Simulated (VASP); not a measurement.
Wanted: the native input for a VASP 6.6.1 run.

```
Task                   : single point
Functional             : LDA
Potentials or basis    : VASP PAW LDA potentials, release 64 (Mg, Se)
Cutoff                 : 600 eV
k mesh                 : 8 × 8 × 8
Occupations            : gaussian, width 0.01 eV
Spin                   : no spin polarisation
Dipole correction      : no
Further INCAR settings : ALGO = Normal; EDIFF = 1e-06; NBANDS = 11
```

The structure of MgSe (lda) lies in POSCAR:

```
MgSe
1.0
    0.0000000000      2.9357681758      2.9357681758
    2.9357681758      0.0000000000      2.9357681758
    2.9357681758      2.9357681758      0.0000000000
Mg Se
1 1
Direct
    0.0000000000      0.0000000000      0.0000000000
    0.2500000000      0.2500000000      0.2500000000
```

The input as run:

INCAR

```
PREC = Accurate ; ENCUT = 600
EDIFF = 1E-6 ; ISMEAR = 0
SIGMA = 0.01 ; LREAL = F
LASPH = T ; NELM = 120
ALGO = Normal ; ISIF = 2
LWAVE = F ; LCHARG = T
GGA = CA ; LELF = T
LVHAR = T ; NBANDS = 11
GGA_COMPAT = F
```

KPOINTS

```
regular mesh
0
Gamma
  8 8 8
```

Potentials or basis: VASP PAW LDA potentials, release 64 (Mg, Se).

Launch:

```sh
$ cat potpaw_LDA.64/Mg/POTCAR potpaw_LDA.64/Se/POTCAR > POTCAR
$ mpirun -np 1 vasp_std > vasp.out
```

Results of the run:

* Pressure: -0.2 GPa
* Band gap on the k mesh: 2.57 eV, direct

It took 28 s on 1 thread of Intel Xeon 8259CL (shared host), peak memory 0.18 GiB.
